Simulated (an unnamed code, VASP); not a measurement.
**CdSiN2 in VASP and in the unnamed code**

The input INCAR:

```
SYSTEM = CdSiN2
ALGO     = Normal         ! electronic algorithm
EDIFF    = 1E-6           ! SCF threshold, eV
ENCUT    = 600            ! plane-wave cutoff, eV
GGA      = PE             ! functional
GGA_COMPAT= .FALSE.      
ISIF     = 2              ! what is computed and relaxed
ISMEAR   = -1             ! smearing method
LASPH    = .TRUE.         ! aspherical terms in the spheres
LCHARG   = .FALSE.        ! write CHGCAR
LREAL    = .FALSE.        ! projectors in reciprocal space
LWAVE    = .FALSE.        ! write WAVECAR
NBANDS   = 21             ! bands
NELM     = 120            ! most SCF steps
PREC     = Accurate       ! precision mode
SIGMA    = 0.02           ! smearing width, eV
```

KPOINTS

```
k-points
0
G
  12 12 4
  0 0 0
```

Contents of POSCAR:

```
CdSiN2
1.0
    3.2108427720      0.0000000000      0.0000000000
   -1.6054213860      2.7806714081      0.0000000000
    0.0000000000      0.0000000000      5.9169260444
Cd Si N
1 1 2
Direct
    0.3333333333      0.6666666667      0.0021885187
    0.6666666667      0.3333333333      0.5274362837
    0.3333333333      0.6666666667      0.4149164914
    0.6666666667      0.3333333333      0.8054587063
```

Input for the unnamed code:

```yaml
crystal:
  lattice:
    - [3.210842772, 0.0, 0.0]
    - [-1.605421386, 2.7806714081, 0.0]
    - [0.0, 0.0, 5.9169260444]
  atoms:
    - { symbol: Cd, position: [0.3333333333, 0.6666666667, 0.0021885187] }
    - { symbol: Si, position: [0.6666666667, 0.3333333333, 0.5274362837] }
    - { symbol: "N", position: [0.3333333333, 0.6666666667, 0.4149164914] }
    - { symbol: "N", position: [0.6666666667, 0.3333333333, 0.8054587063] }
kpoints:
  mp_grid: { grid: [12, 12, 4] }
  band_path:
    path:
      - [0.0, 0.0, 0.0]
      - [0.5, 0.0, 0.0]
      - [0.3333333333, 0.3333333333, 0.0]
      - [0.0, 0.0, 0.5]
      - [0.5, 0.0, 0.5]
      - [0.3333333333, 0.3333333333, 0.5]
      - [0.0, 0.0, 0.189941]
    npoints: 1
hamiltonian:
  xc: pbe
scf:
  occupations: { method: fermi_dirac, width: 0.02 }
  n_extra_bands: 5
output:
  forces: true
  stress: true
  eigenvalues: true
  write_density: true
  write_potential: true
  elf: true
  volumetric_format: npy
```

Change from the starting cell: hydrostatic strain +3.0%.

Alike in both runs: task single point; functional PBE; k mesh 12 × 12 × 4; occupations fermi-dirac, width 0.02 eV; no spin polarisation.

|  | VASP | unnamed code |
| --- | --- | --- |
| version | VASP 6.6.1 | unnamed code |
| potentials or method | VASP PAW PBE potentials, release 64 (Cd, Si, N) | plane waves, PAW |
| plane-wave cutoff (eV) | 600 | 420 |
| valence electrons in the cell | 26 | 34 |

```tsv
	VASP	unnamed code	unnamed code less VASP
pressure (GPa)	-5.9	-6.6	-0.64
traceless stress, the component that is largest in VASP (GPa)	-0.89	-0.77	+0.123
rms of the force components (eV/Å)	0.128	0.129	+0.0013
```

Atom by atom the forces differ by 0.051 eV/Å (rms over components). VASP's potentials hold 26 valence electrons a cell and the unnamed code's 34, so a difference there can come from the potentials and not from the codes.

Time and hardware:

|  | VASP | unnamed code |
| --- | --- | --- |
| wall time | not given | 8.5 s |
| run on | 1 core | 4 threads |
| processor | Intel Xeon 8259CL | Intel Xeon at 2.5 GHz (Skylake/Cascade Lake) |
| launch command | `mpirun -np 1 vasp_std > vasp.out` | `dft run input.yaml --threads 4 --pin off --max-ram 4608MiB --backend cpu --events-out ev --progress --plain --runs-dir out` |

Each time is that of a single run on a shared host, so it is rough. A run may also have computed things that aren't shown. The unnamed code was a development build. These times show the scale of the cost.
